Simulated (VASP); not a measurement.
A run of VASP 6.6.1 is set up as follows.

Contents of POSCAR:

```
GaN
1.0
    3.1831704293      0.0000000000      0.0000000000
   -1.5915852147      2.7567064564      0.0000000000
    0.0000000000      0.0000000000      5.1837795818
Ga N
2 2
Direct
    0.3333333333      0.6666666667     -0.0615000000
    0.6666666667      0.3333333333      0.4385000000
    0.3333333333      0.6666666667      0.4385000000
    0.6666666667      0.3333333333      0.9385000000
```

The input INCAR.step1:

```
ALGO = Normal ; EDIFF = 1E-4
ENCUT = 520 ; GGA = PE
ISMEAR = 0 ; LASPH = True
LCHARG = False ; LREAL = False
LWAVE = True ; NBANDS = 26
NELM = 60 ; PREC = Accurate
SIGMA = 0.01
```

INCAR.step2

```
ALGO = Normal ; EDIFF = 1E-6
ENCUT = 520 ; ISIF = 2
ISMEAR = 0 ; ISTART = 1
LASPH = True ; LCHARG = True
LELF = True ; LMIXTAU = True
LREAL = False ; LVHAR = True
LWAVE = False ; METAGGA = R2SCAN
NBANDS = 26 ; NELM = 60
PREC = Accurate ; SIGMA = 0.01
```

File KPOINTS:

```
k-points
0
Gamma
  15 15 8
```

Potentials or basis: VASP PAW PBE potentials, release 64 (Ga_d, N).

Run with:

```console
$ cat potpaw_PBE.64/Ga_d/POTCAR potpaw_PBE.64/N/POTCAR > POTCAR
$ cp INCAR.step1 INCAR
$ mpirun -np 1 vasp_std > vasp.out
$ cp INCAR.step2 INCAR
$ mpirun -np 1 vasp_std > vasp.out
```

**Question.** What does it give for the pressure?

**Answer.** 11.7 GPa.

**Question.** Predict the band gap on the k mesh.

**Answer.** 2.39 eV.

Stress tensor (GPa, compression positive):
```
17.93  0.00  0.00
 0.00 17.93  0.00
 0.00  0.00 -0.80
```

Caveat: the cell differs from its parent crystal (atoms moved along the polar distortion); the stress differs along the axes, from -1 to 18 GPa; the PAW data sets were made with another functional, which shifts forces and pressure a little. A k mesh can miss the band edges.

A run of the r2SCAN single point behind this (4 atoms in its input) needed 4.4 min on one MPI rank of Intel Xeon Platinum 8375C (Ice Lake). The host was shared, so the time is rough.
